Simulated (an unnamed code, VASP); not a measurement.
**One calculation of Al3Pd, two programs**

```
Al Pd
1.0
     4.02611   -0.02176   -0.02219
    -0.02176    3.92160    0.02367
    -0.02219    0.02367    3.98534
Al Pd
3 1
Direct
  0.98651 0.51101 0.50667
  0.51047 0.00477 0.49809
  0.46912 0.50577 0.00567
  0.00945 0.99883 0.00716
```

Change from the starting cell: ecut displaced: 600 eV.

Alike in both runs: task single point; functional PBE; k mesh 8 × 8 × 8; occupations gaussian, width 0.1 eV; no spin polarisation.

|  | VASP | unnamed code |
| --- | --- | --- |
| version | VASP 6.6.1 | unnamed code |
| potentials or method | VASP PAW PBE potentials, release 64 (Al, Pd), cutoff 520 eV | scalar-relativistic, plane waves, PAW |
| valence electrons in the cell | 19 | 27 |

The unnamed code gave:

- gap on the k mesh at the Fermi level (eV): none
- pressure (GPa): -0.9
- traceless stress, the component that is largest in VASP (GPa): 1.08
- rms of the force components (eV/Å): 0.151

Question: Estimate VASP's values.

Answer: gap on the k mesh at the Fermi level (eV): none; pressure (GPa): -0.9; traceless stress, the component that is largest in VASP (GPa): 1.08; rms of the force components (eV/Å): 0.152.

Atom by atom the forces differ by 0.001 eV/Å (rms over components). A gap of «none» marks a metal or a gap that the smearing closes. VASP's potentials hold 19 valence electrons a cell and the unnamed code's 27, so a difference there can come from the potentials and not from the codes.
